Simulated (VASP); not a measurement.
Ni:

```
Ni
1.0
     0.00000    1.76750    1.76750
     1.76750    0.00000    1.76750
     1.76750    1.76750    0.00000
Ni
1
Direct
  0.00000 0.00000 0.00000
```

Base run:

* Program: VASP 6.6.1
* Functional: LDA
* Potentials or basis: VASP PAW LDA potentials, release 64 (Ni)
* Cutoff: 600 eV
* k mesh: 12 × 12 × 12
* Occupations: gaussian, width 0.3 eV
* Spin: collinear spin, ferromagnetic start
* Starting moments: [2.0] μB

Its results: pressure -18.9 GPa; net moment 0.55 μB per cell; site moments Ni +0.56 μB.

The run is repeated on the same cell with these changes: occupations from gaussian, width 0.3 eV to fermi-dirac, width 0.001 eV. What comes out?

Pressure -18.9 GPa; net moment 0.69 μB per cell; site moments Ni +0.70 μB.

Caveats: the cell stands under tension; so wide a smearing shifts energies and pressures (at least some runs).

Run times: of two timed runs behind this (LDA single point), the shorter needed 16 s of wall time and the longer 31 s, on one MPI rank of Intel Xeon (Emerald Rapids) or Intel Xeon 8481C. The hosts were shared, so the times are rough.
